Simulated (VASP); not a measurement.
# ZnF2 (P4_2/mnm) in VASP: a series of runs

ZnF2 is run at these levels: PBE; tasks: relaxation of shape and atoms at fixed volume.

All numbers are computed with VASP 6.6.1; they aren't measurements. Logs are shortened: lines on timing, memory, paths and dates and some standing lists are left out, and cuts for length are marked.

## Step 1: The cell of the first run

The structure is tetragonal, space group P4_2/mnm (No. 136). Conventional cell: a = 4.910 Å, b = 4.910 Å, c = 3.216 Å, α = 90.00°, β = 90.00°, γ = 90.00°. Zn (site symmetry mmm) has 6 F at 2.10 to 2.12 Å within 2.8 Å. F (site symmetry m2m) has 3 Zn at 2.10 to 2.12 Å and 1 F at 2.70 Å within 2.8 Å.

## Step 2: Relaxation of shape and atoms at fixed volume, PBE (12.93 Å³/atom)

The input, INCAR:

```
SYSTEM = ZnF2
PREC = Accurate
ENCUT = 600
EDIFF = 1E-7
ISMEAR = 0
SIGMA = 0.02
LREAL = .FALSE.
LASPH = .TRUE.
NELM = 120
ALGO = Normal
ISIF = 4
LWAVE = .FALSE.
LCHARG = .FALSE.
GGA = PE
IBRION = 2
NSW = 50
EDIFFG = -0.01
GGA_COMPAT = .FALSE.
NELMIN = 4
```

The input, KPOINTS:

```
regular mesh
0
G
  6 6 8
  0 0 0
```

The input, POSCAR:

```
ZnF2
1.0
    4.9103596536      0.0000000000      0.0000000000
    0.0000000000      4.9103596536      0.0000000000
    0.0000000000      0.0000000000      3.2164663158
Zn F
2 4
Direct
    0.0000000000      0.0000000000      0.0000000000
    0.5000000000      0.5000000000      0.5000000000
    0.3058571995      0.3058571995      0.0000000000
    0.1941428005      0.8058571995      0.5000000000
    0.6941428005      0.6941428005      0.0000000000
    0.8058571995      0.1941428005      0.5000000000
```

Potentials or basis: VASP PAW PBE potentials, release 64 (Zn, F).

Started as:

```console
cat potpaw_PBE.64/Zn/POTCAR potpaw_PBE.64/F/POTCAR > POTCAR
mpirun -np 1 vasp_std > vasp.out
```

OUTCAR:

```text
SYSTEM = ZnF2
   PREC = Accurate
   ENCUT = 600
   EDIFF = 1E-7
   ISMEAR = 0
   LREAL = .FALSE.
   LASPH = .TRUE.
   NELM = 120
   ISIF = 4
   GGA = PE
   IBRION = 2
   NSW = 50
   EDIFFG = -0.01
   NELMIN = 4

 ion  position               nearest neighbor table
   1  0.000  0.000  0.000-   4 2.10   6 2.10   4 2.10   6 2.10   5 2.12   3 2.12
   2  0.500  0.500  0.500-   3 2.10   5 2.10   3 2.10   5 2.10   4 2.12   6 2.12
   3  0.306  0.306  0.000-   2 2.10   2 2.10   1 2.12
   4  0.194  0.806  0.500-   1 2.10   1 2.10   2 2.12
   5  0.694  0.694  0.000-   2 2.10   2 2.10   1 2.12
   6  0.806  0.194  0.500-   1 2.10   1 2.10   2 2.12

  LATTYP: Found a simple tetragonal cell.
 ALAT       =     4.9103596536
 C/A-ratio  =     0.6550368084

  Lattice vectors:

 A1 = (   4.9103596536,   0.0000000000,   0.0000000000)
 A2 = (   0.0000000000,   4.9103596536,   0.0000000000)
 A3 = (   0.0000000000,   0.0000000000,   3.2164663158)

Analysis of symmetry for initial positions (statically):
=====================================================================
 Subroutine PRICEL returns:
 Original cell was already a primitive cell.

 Routine SETGRP: Setting up the symmetry group for a
 simple tetragonal supercell.

 Subroutine GETGRP returns: Found 16 space group operations
 (whereof  8 operations were pure point group operations)
 out of a pool of 16 trial point group operations.

The static configuration has the point symmetry D_2h.
 The point group associated with its full space group is D_4h.

Analysis of symmetry for dynamics (positions and initial velocities):
=====================================================================
 Subroutine PRICEL returns:
 Original cell was already a primitive cell.

 Routine SETGRP: Setting up the symmetry group for a
 simple tetragonal supercell.

 Subroutine GETGRP returns: Found 16 space group operations
 (whereof  8 operations were pure point group operations)
 out of a pool of 16 trial point group operations.

The dynamic configuration has the point symmetry D_2h.
 The point group associated with its full space group is D_4h.

 Subroutine INISYM returns: Found 16 space group operations
 (whereof  8 operations are pure point group operations),
 and found     1 'primitive' translations

----------------------------------------------------------------------------------------

                                     Primitive cell

  volume of cell :      77.5543

  direct lattice vectors                    reciprocal lattice vectors
     4.910359654  0.000000000  0.000000000     0.203651071  0.000000000  0.000000000
     0.000000000  4.910359654  0.000000000     0.000000000  0.203651071  0.000000000
     0.000000000  0.000000000  3.216466316     0.000000000  0.000000000  0.310900194

  length of vectors
     4.910359654  4.910359654  3.216466316     0.203651071  0.203651071  0.310900194

  position of ions in fractional coordinates (direct lattice)
     0.000000000  0.000000000  0.000000000
     0.500000000  0.500000000  0.500000000
     0.305857199  0.305857199  0.000000000
     0.194142801  0.805857199  0.500000000
     0.694142801  0.694142801  0.000000000
     0.805857199  0.194142801  0.500000000

  ion indices of the primitive-cell ions
   primitive index   ion index
                 1           1
                 2           2
                 3           3
                 4           4
                 5           5
                 6           6

----------------------------------------------------------------------------------------

 KPOINTS: regular mesh

Automatic generation of k-mesh.
 Grid dimensions read from file:
 generate k-points for:    6    6    8

 Generating k-lattice:

  Cartesian coordinates                     Fractional coordinates (reciprocal lattice)
     0.033941845  0.000000000  0.000000000     0.166666667  0.000000000  0.000000000
     0.000000000  0.033941845  0.000000000     0.000000000  0.166666667  0.000000000
     0.000000000  0.000000000  0.038862524     0.000000000  0.000000000  0.125000000

  Length of vectors
     0.033941845  0.033941845  0.038862524

  Shift w.r.t. Gamma in fractional coordinates (k-lattice)
     0.000000000  0.000000000  0.000000000

 Subroutine IBZKPT returns following result:
 ===========================================

 Found     50 irreducible k-points:

 Following reciprocal coordinates:
            Coordinates               Weight
  0.000000  0.000000  0.000000      1.000000
  0.166667  0.000000  0.000000      4.000000
  0.333333  0.000000  0.000000      4.000000
  0.500000  0.000000  0.000000      2.000000
  0.166667  0.166667  0.000000      4.000000
  0.333333  0.166667  0.000000      8.000000
[... 16 lines left out ...]
  0.333333  0.000000  0.250000      8.000000
  0.500000  0.000000  0.250000      4.000000
 [... further k-points ...]
   k-points           NKPTS =     50   k-points in BZ     NKDIM =     50   number of bands    NBANDS=     31
   number of dos      NEDOS =    301   number of ions     NIONS =      6
   total plane-waves  NPLWV =  44800
   dimension x,y,z NGX =    40 NGY =   40 NGZ =   28
   dimension x,y,z NGXF=    80 NGYF=   80 NGZF=   56
   ions per type =               2   4
   NGX,Y,Z   is equivalent  to a cutoff of  13.54, 13.54, 14.47 a.u.
   NGXF,Y,Z  is equivalent  to a cutoff of  27.08, 27.08, 28.94 a.u.
 SYSTEM =  ZnF2
   PREC   = accura    normal or accurate (medium, high low for compatibility)
   ISTART =      0    job   : 0-new  1-cont  2-samecut
   ICHARG =      2    charge: 1-file 2-atom 10-const
   ISPIN  =      1    spin polarized calculation?
   LNONCOLLINEAR =      F non collinear calculations
   LSORBIT =      F    spin-orbit coupling
   LASPH  =      T    aspherical Exc in radial PAW
   ENCUT  =  600.0 eV  44.10 Ry    6.64 a.u.   9.81  9.81  6.42*2*pi/ulx,y,z
   NELM   =    120;   NELMIN=  4; NELMDL= -5     # of ELM steps
   EDIFF  = 0.1E-06   stopping-criterion for ELM
   LREAL  =      F    real-space projection
   EDIFFG = -.1E-01   stopping-criterion for IOM
   NSW    =     50    number of steps for IOM
   IBRION =      2    ionic relax: 0-MD 1-quasi-New 2-CG
   NFREE  =      1    steps in history (QN), initial steepest desc. (CG)
   ISIF   =      4    stress and relaxation
   ISYM   =      2    0-nonsym 1-usesym 2-fastsym
   POTIM  = 0.5000    time-step for ionic-motion
   TEBEG  =    0.0;   TEEND  =   0.0 temperature during run
   PSTRESS=    0.0 pullay stress
   NELECT =      52.0000    total number of electrons
   NUPDOWN=      -1.0000    fix difference up-down
   EMIN   =  10.00;   EMAX   =-10.00  energy-range for DOS
   EFERMI =   0.00;   METHOD = LEGACY
   ISMEAR =     0;   SIGMA  =   0.02  broadening in eV -4-tet -1-fermi 0-gaus
   EFERMI_NEDOS =   21; number of points for ismear=-14 and -15
   IALGO  =     38    algorithm
   IMIX   =      4    mixing-type and parameters
     AMIX     =   0.40;   BMIX     =  1.00
     AMIX_MAG =   1.60;   BMIX_MAG =  1.00
  volume/ion in A,a.u.               =      12.93        87.23
  Fermi-wavevector in a.u.,A,eV,Ry     =   1.432872  2.707736 27.934424  2.053122
  Thomas-Fermi vector in A             =   2.552452
   LORBIT       =      0    0 simple, 1 ext, 2 COOP (PROOUT), +10 PAW based schemes
   GGA     = PE    functional components
   LHFCALC =     F    Hartree Fock is set to
   AEXX    =    0.0000 exact exchange contribution
   IVDW    =     0    specifies the selected vdW correction
   LEPSILON=     F    determine dielectric tensor
   LRPA    =     F    only Hartree local field effects (RPA)
 conjugate gradient relaxation of ions
 non-spin polarized calculation
 Gauss-broadening in eV      SIGMA  =   0.02
  energy-cutoff  :      600.00
  volume of cell :       77.55
 maximum number of plane-waves:      2616
 NGX is ok and might be reduce to    40

--------------------------------------- Ionic step        1  -------------------------------------------

 number of electron      52.0000010 magnetization

 Free energy of the ion-electron system (eV)
  ---------------------------------------------------
  ext. energy  EPLUGINS =         0.00000000
  ---------------------------------------------------
  free energy    TOTEN  =       -23.20184475 eV

  energy without entropy =      -23.20184475  energy(sigma->0) =      -23.20184475

------------------------ aborting loop because EDIFF is reached ----------------------------------------

  FORCE on cell =-STRESS in cart. coord.  units (eV):
  Direction    XX          YY          ZZ          XY          YZ          ZX
  --------------------------------------------------------------------------------------
  -------------------------------------------------------------------------------------
  Total       -2.2202524     -2.2202524     -2.4534655     -0.0000000      0.0000000      0.0000000
  in kB      -45.8677370    -45.8677370    -50.6856379     -0.0000000      0.0000000      0.0000000
  external PRESSURE =     -47.4737040 kB  Pullay stress =       0.0000000 kB
[... 65 lines left out ...]
  energy  without entropy=      -23.2024418623  energy(sigma->0) =      -23.20244186

--------------------------------------- Ionic step        3  -------------------------------------------

 number of electron      52.0000004 magnetization

 Free energy of the ion-electron system (eV)
  ---------------------------------------------------
  ext. energy  EPLUGINS =         0.00000000
  ---------------------------------------------------
  free energy    TOTEN  =       -23.20334837 eV

  energy without entropy =      -23.20334837  energy(sigma->0) =      -23.20334837

 E-fermi :  -2.1233     XC(G=0):  -9.6859

 val. band max:       -2.2580109729   @ k =   0.5000   0.0000   0.5000
 cond. band min:       1.1227068164   @ k =   0.0000   0.0000   0.0000
 fundamental gap:      3.3807177892
 Fermi energy:        -2.1233035134

 k-point     1 :       0.0000    0.0000    0.0000
  band No.  band energies     occupation
      1     -23.2367      2.00000
      2     -22.6447      2.00000
      3     -22.6444      2.00000
      4     -22.6444      2.00000
      5      -7.4918      2.00000
      6      -6.8703      2.00000
[... 805 lines left out ...]
     30       8.8965      0.00000
     31      10.0672      0.00000

 [... further k-points ...]

------------------------ aborting loop because EDIFF is reached ----------------------------------------

  FORCE on cell =-STRESS in cart. coord.  units (eV):
  Direction    XX          YY          ZZ          XY          YZ          ZX
  --------------------------------------------------------------------------------------
  -------------------------------------------------------------------------------------
  Total       -2.1425864     -2.1425864     -2.1776950      0.0000000      0.0000000      0.0000000
  in kB      -44.2632524    -44.2632524    -44.9885525      0.0000000      0.0000000      0.0000000
  external PRESSURE =     -44.5050191 kB  Pullay stress =       0.0000000 kB
[... 21 lines left out ...]
  FREE ENERGIE OF THE ION-ELECTRON SYSTEM (eV)
  ---------------------------------------------------
  free  energy   TOTEN  =       -23.2033483652 eV

  energy  without entropy=      -23.2033483652  energy(sigma->0) =      -23.20334837

 reached required accuracy - stopping structural energy minimisation
```

Run time: 4.6 min. Hardware: 1 thread of Oxide Virtual Turin-like, shared host; peak memory 0.24 GiB.

Results:

```
Free energy                  : -23.2033 eV
Energy gained by relaxing    : 0.3 meV/atom
Ionic steps                  : 3
Pressure after relaxing      : -4.5 GPa
Largest force after relaxing : 0.006 eV/Å
Band gap on the k mesh       : 3.38 eV (least direct gap 3.48 eV)
```

Forces on the atoms (eV/Å):
```
Zn   0.000  0.000  0.000
Zn   0.000  0.000  0.000
F    0.004  0.004  0.000
F   -0.004  0.004  0.000
F   -0.004 -0.004  0.000
F    0.004 -0.004  0.000
```

Step by step:
```tsv
step	energy change (eV)	largest force (eV/Å)	pressure (GPa)	volume (Å³)
1	0.0000	0.0430	-4.75	77.55
2	-0.0006	0.0339	-4.68	77.55
3	-0.0015	0.0063	-4.45	77.55
```

Final structure:
```xyz
6
Lattice="4.9227 0.0000 0.0000 0.0000 4.9227 0.0000 0.0000 0.0000 3.2004" Properties=species:S:1:pos:R:3 pbc="T T T"
Zn    0.0000    0.0000    0.0000
Zn    2.4613    2.4613    1.6002
F     1.5115    1.5115    0.0000
F     0.9498    3.9728    1.6002
F     3.4112    3.4112    0.0000
F     3.9728    0.9498    1.6002
```

A k mesh can miss the band edges.

## Step 3: Relaxation of shape and atoms at fixed volume, PBE (13.41 Å³/atom)

This run uses another cell than the first one, of 13.41 Å³/atom.

The input, INCAR:

```
ALGO = Normal
EDIFF = 1E-7
EDIFFG = -0.01
ENCUT = 600
GGA = PE
GGA_COMPAT = False
IBRION = 2
ISIF = 4
ISMEAR = 0
LASPH = True
LCHARG = False
LREAL = False
LWAVE = False
NELM = 120
NELMIN = 4
NSW = 50
PREC = Accurate
SIGMA = 0.02
```

The input, KPOINTS:

```
k-points
0
Gamma
  6 6 8
```

The input, POSCAR:

```
ZnF2
1.0
    4.9938753191      0.0000000000      0.0000000000
    0.0000000000      4.9938753191      0.0000000000
    0.0000000000      0.0000000000      3.2271343233
Zn F
2 4
Direct
    0.0000000000      0.0000000000      0.0000000000
    0.5000000000      0.5000000000      0.5000000000
    0.3080202303      0.3080202303      0.0000000000
    0.1919797697      0.8080202303      0.5000000000
    0.6919797697      0.6919797697      0.0000000000
    0.8080202303      0.1919797697      0.5000000000
```

Potentials or basis: VASP PAW PBE potentials, release 64 (Zn, F).

Started as:

```console
cat potpaw_PBE.64/Zn/POTCAR potpaw_PBE.64/F/POTCAR > POTCAR
mpirun -np 1 vasp_std > vasp.out
```

Wall time 6.2 min (1 thread of Oxide Virtual Turin-like, shared host); peak memory 0.24 GiB.

It converged, with:

| Property | Result |
| --- | --- |
| Free energy | -23.1133 eV |
| Energy gained by relaxing | 0.9 meV/atom |
| Ionic steps | 5 |
| Pressure after relaxing | -6.2 GPa |
| Largest force after relaxing | 0.004 eV/Å |
| Band gap on the k mesh | 3.38 eV (least direct gap 3.41 eV) |

Forces in eV/Å, atoms in the order of the input:
```
Zn   0.000  0.000  0.000
Zn   0.000  0.000  0.000
F    0.003  0.003  0.000
F   -0.003  0.003  0.000
F   -0.003 -0.003  0.000
F    0.003 -0.003  0.000
```

Step by step:
```
step  energy change (eV)  largest force (eV/Å)  pressure (GPa)  volume (Å³)
   1              0.0000                0.0737           -7.01        80.48
   2             -0.0017                0.0627           -6.88        80.48
   3             -0.0050                0.0269           -6.45        80.48
   4             -0.0020                0.0643           -5.37        80.48
   5             -0.0055                0.0040           -6.21        80.48
```

Final structure:
```xyz
6
Lattice="5.0227 0.0000 0.0000 0.0000 5.0227 0.0000 0.0000 0.0000 3.1902" Properties=species:S:1:pos:R:3 pbc="T T T"
Zn    0.0000    0.0000    0.0000
Zn    2.5113    2.5113    1.5951
F     1.5613    1.5613    0.0000
F     0.9500    4.0727    1.5951
F     3.4614    3.4614    0.0000
F     4.0727    0.9500    1.5951
```

Levels at points of the mesh, in eV from the valence-band top:
```tsv
k point	band 22	band 23	band 24	band 25	band 26	band 27	band 28	band 29	band 30	band 31
(0.00, 0.00, 0.00)	-0.87	-0.53	-0.22	-0.03	-0.03	3.38	8.37	9.59	9.59	12.94
(0.50, 0.00, 0.00)	-0.94	-0.51	-0.51	-0.06	-0.06	5.63	5.63	10.41	10.41	11.91
(0.50, 0.50, 0.00)	-1.30	-0.76	-0.76	-0.04	-0.04	6.30	6.30	8.97	8.97	13.39
(0.00, 0.00, 0.50)	-1.12	-0.82	-0.82	-0.76	-0.76	7.75	7.75	11.42	11.42	12.95
(0.50, 0.00, 0.50)	-1.03	-0.84	-0.84	0.00	0.00	8.06	8.06	10.08	10.08	13.36
(0.50, 0.50, 0.50)	-0.90	-0.84	-0.84	-0.77	-0.77	7.59	7.59	11.12	11.12	11.88
```

A k mesh can miss the band edges.
